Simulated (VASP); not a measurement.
Runs of VASP 6.6.1 on Tl. The structure is that of space group Im-3m (No. 229), or close to it. The cells are those of the table. This isn't the form of Tl at room conditions, which is hcp.

| cell | gap on the mesh (eV) | pressure (GPa) |
| --- | --- | --- |
| a = 3.351 Å, angles 109.2, 109.2, 110.0°, 1 atom | none | -2.2 |
| a = 3.373 Å, angles 109.7, 109.7, 108.9°, 1 atom | none | (a) |
| a = 3.340 Å, angles 109.7, 109.7, 108.9°, 1 atom | none | -1.9 |
| a = 3.317 Å, angles 110.0, 110.0, 108.4°, 1 atom | none | -1.2 |

Alike in all rows: task electric field gradients; level LDA; potentials or basis VASP PAW LDA potentials, release 64 (Tl_d); no spin polarisation; k mesh 13 × 13 × 13; cutoff (eV) 400; smearing fermi-dirac 0.05 eV.

Problem. Fill in the values left out.

Solution. (a) -2.8.

Caveats: spin-orbit coupling is left out, which moves the levels of the heavy elements.

A k mesh can miss the band edges, and the runs leave out spin-orbit coupling on Tl.

A gap of «none» marks levels without a gap at the run's occupations.

Timing: 4 timed runs behind this needed 15 to 26 s of wall time each, on one MPI rank of Intel Xeon (Emerald Rapids) or Intel Xeon 8481C. Launch command: `mpirun -np 1 vasp_std > vasp.out`. The hosts were shared with other jobs.
